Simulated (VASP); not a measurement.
# Hf in VASP: single point with PBEsol+D3(BJ)

Aim: the single point of Hf with PBEsol+D3(BJ).

Everything below comes from runs of VASP 6.6.1. Logs are shortened: lines on timing, memory, paths and dates and some standing lists are left out, and cuts for length are marked.

**1. The cell of the first run**

The cell holds a slab with vacuum, 3 atoms: a = 3.126 Å, b = 3.126 Å, c = 25.030 Å, α = 90.00°, β = 90.00°, γ = 120.00°.

**2. Single point, PBEsol+D3(BJ)**

File INCAR:

```
SYSTEM = Hf
ALGO = Normal ; DIPOL = 0.5 0.5 0.376
EDIFF = 1E-6 ; ENCUT = 400
GGA = PS ; GGA_COMPAT = .FALSE.
IDIPOL = 3 ; ISIF = 2
ISMEAR = 1 ; IVDW = 12
LASPH = .TRUE. ; LCHARG = .FALSE.
LDIPOL = .TRUE. ; LREAL = .FALSE.
LWAVE = .FALSE. ; NBANDS = 22
NELM = 120 ; NELMDL = -8
PREC = Accurate ; SIGMA = 0.1
```

File KPOINTS:

```
k-points
0
G
  12 12 1
  0 0 0
```

File POSCAR:

```
Hf
1.0
    3.1257825891      0.0000000000      0.0000000000
   -1.5628912946      2.7070071289      0.0000000000
    0.0000000000      0.0000000000     25.0302564767
Hf
3
Direct
    0.6666666667      0.3333333333      0.2796615371
    0.3333333333      0.6666666667      0.3745021675
    0.6666666667      0.3333333333      0.4744640923
```

Potentials or basis: VASP PAW PBE potentials, release 64 (Hf_pv).

Command:

```bash
cat potpaw_PBE.64/Hf_pv/POTCAR > POTCAR
mpirun -np 1 vasp_std > vasp.out
```

OUTCAR:

```text
SYSTEM = Hf
   EDIFF = 1E-6
   ENCUT = 400
   GGA = PS
   ISIF = 2
   ISMEAR = 1
   IVDW = 12
   LASPH = .TRUE.
   LREAL = .FALSE.
   NELM = 120
   NELMDL = -8
   PREC = Accurate
 IVDW          = 12

 ion  position               nearest neighbor table
   1  0.667  0.333  0.280-   2 2.98   2 2.98   2 2.98
   2  0.333  0.667  0.375-   1 2.98   1 2.98   1 2.98   3 3.08   3 3.08   3 3.08
   3  0.667  0.333  0.474-   2 3.08   2 3.08   2 3.08

  LATTYP: Found a hexagonal cell.
 ALAT       =     3.1257825891
 C/A-ratio  =     8.0076767220

  Lattice vectors:

 A1 = (   3.1257825891,   0.0000000000,   0.0000000000)
 A2 = (  -1.5628912946,   2.7070071289,   0.0000000000)
 A3 = (   0.0000000000,   0.0000000000,  25.0302564767)

Analysis of symmetry for initial positions (statically):
=====================================================================
 Subroutine PRICEL returns:
 Original cell was already a primitive cell.

 Routine SETGRP: Setting up the symmetry group for a
 hexagonal supercell.

 Subroutine GETGRP returns: Found  6 space group operations
 (whereof  6 operations were pure point group operations)
 out of a pool of 24 trial point group operations.

The static configuration has the point symmetry C_3v.

Analysis of symmetry for dynamics (positions and initial velocities):
=====================================================================
 Subroutine PRICEL returns:
 Original cell was already a primitive cell.

 Routine SETGRP: Setting up the symmetry group for a
 hexagonal supercell.

 Subroutine GETGRP returns: Found  6 space group operations
 (whereof  6 operations were pure point group operations)
 out of a pool of 24 trial point group operations.

The dynamic configuration has the point symmetry C_3v.

 Subroutine INISYM returns: Found  6 space group operations
 (whereof  6 operations are pure point group operations),
 and found     1 'primitive' translations

----------------------------------------------------------------------------------------

                                     Primitive cell

  volume of cell :     211.7939

  direct lattice vectors                    reciprocal lattice vectors
     3.125782589  0.000000000  0.000000000     0.319919883  0.184705831  0.000000000
    -1.562891295  2.707007129  0.000000000     0.000000000  0.369411661  0.000000000
     0.000000000  0.000000000 25.030256477     0.000000000  0.000000000  0.039951648

  length of vectors
     3.125782589  3.125782589 25.030256477     0.369411661  0.369411661  0.039951648

  position of ions in fractional coordinates (direct lattice)
     0.666666667  0.333333333  0.279661537
     0.333333333  0.666666667  0.374502167
     0.666666667  0.333333333  0.474464092

  ion indices of the primitive-cell ions
   primitive index   ion index
                 1           1
                 2           2
                 3           3

----------------------------------------------------------------------------------------

 KPOINTS: k-points

Automatic generation of k-mesh.
 Grid dimensions read from file:
 generate k-points for:   12   12    1

 Generating k-lattice:

  Cartesian coordinates                     Fractional coordinates (reciprocal lattice)
     0.026659990  0.015392153  0.000000000     0.083333333  0.000000000  0.000000000
     0.000000000  0.030784305  0.000000000     0.000000000  0.083333333  0.000000000
     0.000000000  0.000000000  0.039951648     0.000000000  0.000000000  1.000000000

  Length of vectors
     0.030784305  0.030784305  0.039951648

  Shift w.r.t. Gamma in fractional coordinates (k-lattice)
     0.000000000  0.000000000  0.000000000

 Subroutine IBZKPT returns following result:
 ===========================================

 Found     19 irreducible k-points:

 Following reciprocal coordinates:
            Coordinates               Weight
  0.000000  0.000000  0.000000      1.000000
  0.083333  0.000000  0.000000      6.000000
  0.166667  0.000000  0.000000      6.000000
  0.250000  0.000000  0.000000      6.000000
  0.333333  0.000000  0.000000      6.000000
  0.416667  0.000000  0.000000      6.000000
[... 11 lines left out ...]
  0.333333  0.250000  0.000000     12.000000
  0.333333  0.333333  0.000000      2.000000
   k-points           NKPTS =     19   k-points in BZ     NKDIM =     19   number of bands    NBANDS=     22
   number of dos      NEDOS =    301   number of ions     NIONS =      3
   total plane-waves  NPLWV =  67200
   dimension x,y,z NGX =    20 NGY =   20 NGZ =  168
   dimension x,y,z NGXF=    40 NGYF=   40 NGZF=  336
   ions per type =               3
   NGX,Y,Z   is equivalent  to a cutoff of  10.64, 10.64, 11.16 a.u.
   NGXF,Y,Z  is equivalent  to a cutoff of  21.27, 21.27, 22.32 a.u.
 SYSTEM =  Hf
   PREC   = accura    normal or accurate (medium, high low for compatibility)
   ISTART =      0    job   : 0-new  1-cont  2-samecut
   ICHARG =      2    charge: 1-file 2-atom 10-const
   ISPIN  =      1    spin polarized calculation?
   LNONCOLLINEAR =      F non collinear calculations
   LSORBIT =      F    spin-orbit coupling
   LASPH  =      T    aspherical Exc in radial PAW
   ENCUT  =  400.0 eV  29.40 Ry    5.42 a.u.   5.10  5.10 40.82*2*pi/ulx,y,z
   NELM   =    120;   NELMIN=  2; NELMDL= -8     # of ELM steps
   EDIFF  = 0.1E-05   stopping-criterion for ELM
   LREAL  =      F    real-space projection
[... 7 lines left out ...]
   TEBEG  =    0.0;   TEEND  =   0.0 temperature during run
   PSTRESS=    0.0 pullay stress
   NELECT =      30.0000    total number of electrons
   NUPDOWN=      -1.0000    fix difference up-down
   EMIN   =  10.00;   EMAX   =-10.00  energy-range for DOS
   EFERMI =   0.00;   METHOD = LEGACY
   ISMEAR =     1;   SIGMA  =   0.10  broadening in eV -4-tet -1-fermi 0-gaus
   EFERMI_NEDOS =   21; number of points for ismear=-14 and -15
   IALGO  =     38    algorithm
   IMIX   =      4    mixing-type and parameters
     AMIX     =   0.40;   BMIX     =  1.00
     AMIX_MAG =   1.60;   BMIX_MAG =  1.00
  volume/ion in A,a.u.               =      70.60       476.42
  Fermi-wavevector in a.u.,A,eV,Ry     =   0.853383  1.612660  9.908618  0.728263
  Thomas-Fermi vector in A             =   1.969817
   LORBIT       =      0    0 simple, 1 ext, 2 COOP (PROOUT), +10 PAW based schemes
   GGA     = PS    functional components
   LHFCALC =     F    Hartree Fock is set to
   AEXX    =    0.0000 exact exchange contribution
   IVDW    =    12    specifies the selected vdW correction
   LEPSILON=     F    determine dielectric tensor
   LRPA    =     F    only Hartree local field effects (RPA)
 non-spin polarized calculation
 Methfessel and Paxton  Order N= 1 SIGMA  =   0.10
  energy-cutoff  :      400.00
  volume of cell :      211.79
 maximum number of plane-waves:      3879
   NGX = 11   NGY = 11   NGZ = 81

 dipolmoment           0.000000      0.000000      0.024661 electrons x Angstroem

 number of electron      29.9999993 magnetization

 dipolmoment           0.000000      0.000000     -0.003902 electrons x Angstroem

 Free energy of the ion-electron system (eV)
  ---------------------------------------------------
  ext. energy  EPLUGINS =         0.00000000
  ---------------------------------------------------
  free energy    TOTEN  =       -29.43644029 eV

  energy without entropy =      -29.43561198  energy(sigma->0) =      -29.43616418

 E-fermi :  -1.4397     XC(G=0):  -4.3143

 val. band max:       -1.4428623567   @ k =   0.4167   0.0833   0.0000
 cond. band min:      -1.4350480503   @ k =   0.4167   0.0000   0.0000
 fundamental gap:      0.0078143064
 Fermi energy:        -1.4396544432

 k-point     1 :       0.0000    0.0000    0.0000
  band No.  band energies     occupation
      1     -32.3223      2.00000
      2     -32.1237      2.00000
      3     -31.6379      2.00000
      4     -31.6379      2.00000
      5     -31.5909      2.00000
      6     -31.5909      2.00000
[... 14 lines left out ...]
     21       0.4140     -0.00000
     22       0.4140     -0.00000

 k-point     2 :       0.0833    0.0000    0.0000
  band No.  band energies     occupation
      1     -32.3073      2.00000
      2     -32.1210      2.00000
      3     -31.6888      2.00000
      4     -31.6494      2.00000
      5     -31.6468      2.00000
      6     -31.6028      2.00000
[... 14 lines left out ...]
     21       0.3853     -0.00000
     22       0.6006      0.00000

 k-point     3 :       0.1667    0.0000    0.0000
  band No.  band energies     occupation
      1     -32.2665      2.00000
      2     -32.1161      2.00000
      3     -31.8240      2.00000
      4     -31.7865      2.00000
      5     -31.6808      2.00000
      6     -31.6350      2.00000
[... 14 lines left out ...]
     21       0.5740      0.00000
     22       1.1394      0.00000

 k-point     4 :       0.2500    0.0000    0.0000
  band No.  band energies     occupation
      1     -32.2157      2.00000
      2     -32.1192      2.00000
      3     -31.9952      2.00000
      4     -31.9622      2.00000
      5     -31.7234      2.00000
      6     -31.6785      2.00000
[... 14 lines left out ...]
     21       1.2643      0.00000
     22       1.4383      0.00000

 k-point     5 :       0.3333    0.0000    0.0000
  band No.  band energies     occupation
      1     -32.2280      2.00000
      2     -32.1668      2.00000
      3     -32.1174      2.00000
      4     -32.0775      2.00000
      5     -31.7657      2.00000
      6     -31.7214      2.00000
[... 292 lines left out ...]
 k-point    17 :       0.2500    0.2500    0.0000
  band No.  band energies     occupation
      1     -32.2389      2.00000
      2     -32.1862      2.00000
      3     -32.1370      2.00000
      4     -32.0388      2.00000
      5     -31.9456      2.00000
      6     -31.9197      2.00000
[... 14 lines left out ...]
     21       1.9725      0.00000
     22       2.1325      0.00000

 k-point    18 :       0.3333    0.2500    0.0000
  band No.  band energies     occupation
      1     -32.2399      2.00000
      2     -32.1978      2.00000
      3     -32.1322      2.00000
      4     -32.0260      2.00000
      5     -32.0124      2.00000
      6     -31.9908      2.00000
[... 14 lines left out ...]
     21       2.4362      0.00000
     22       2.6273      0.00000

 k-point    19 :       0.3333    0.3333    0.0000
  band No.  band energies     occupation
      1     -32.1793      2.00000
      2     -32.1384      2.00000
      3     -32.1268      2.00000
      4     -32.1005      2.00000
      5     -32.0923      2.00000
      6     -32.0058      2.00000
[... 14 lines left out ...]
     21       2.5102      0.00000
     22       2.9085      0.00000

------------------------ aborting loop because EDIFF is reached ----------------------------------------

 vacuum level on the upper side and lower side of the slab       (xc-potential included)        -0.049         0.032

 Edisp (eV)   -0.97837

 E8    (eV) :    -0.7565

  FORCE on cell =-STRESS in cart. coord.  units (eV):
  Direction    XX          YY          ZZ          XY          YZ          ZX
  --------------------------------------------------------------------------------------
  -------------------------------------------------------------------------------------
  Total      -2.57909    -2.57909    -0.81181     0.00000     0.00000     0.00000
  in kB     -19.51028   -19.51028    -6.14115     0.00000     0.00000     0.00000
  external pressure =      -15.05 kB  Pullay stress =        0.00 kB

 VOLUME and BASIS-vectors are now :
 -----------------------------------------------------------------------------
  energy-cutoff  :      400.00
  volume of cell :      211.79
      direct lattice vectors                 reciprocal lattice vectors
     3.125782589  0.000000000  0.000000000     0.319919883  0.184705831  0.000000000
    -1.562891295  2.707007129  0.000000000     0.000000000  0.369411661  0.000000000
     0.000000000  0.000000000 25.030256477     0.000000000  0.000000000  0.039951648

 POSITION                                       TOTAL-FORCE (eV/Angst)
 -----------------------------------------------------------------------------------
      1.56289      0.90234      7.00000         0.000000     -0.000000     -0.075379
     -0.00000      1.80467      9.37389        -0.000000      0.000000      0.454140
      1.56289      0.90234     11.87596        -0.000000      0.000000     -0.378761
 -----------------------------------------------------------------------------------
    total drift:                               -0.000000      0.000000     -0.000226

  FREE ENERGIE OF THE ION-ELECTRON SYSTEM (eV)
  ---------------------------------------------------
  free  energy   TOTEN  =       -30.4148072096 eV

  energy  without entropy=      -30.4139789055  energy(sigma->0) =      -30.41453111

 vacuum level on the upper side and lower side of the slab         2.895         2.979
```

Run time: 4.8 min. Hardware: 1 thread of Intel Xeon 8481C, shared host; peak memory 0.26 GiB.

What came out:

```
Free energy                : -30.4148 eV
Largest force              : 0.454 eV/Å
Band gap on the k mesh     : zero (bands 15 and 16 overlap by 1.18 eV)
Dispersion energy per atom : -0.326 eV
```

Forces in eV/Å, atoms in the order of the input:
```
Hf   0.000  0.000 -0.075
Hf   0.000  0.000  0.454
Hf   0.000  0.000 -0.379
```

Caveat: the PAW data sets were made with another functional, which shifts forces and pressure a little; spin-orbit coupling is left out, which moves the levels of the heavy elements.
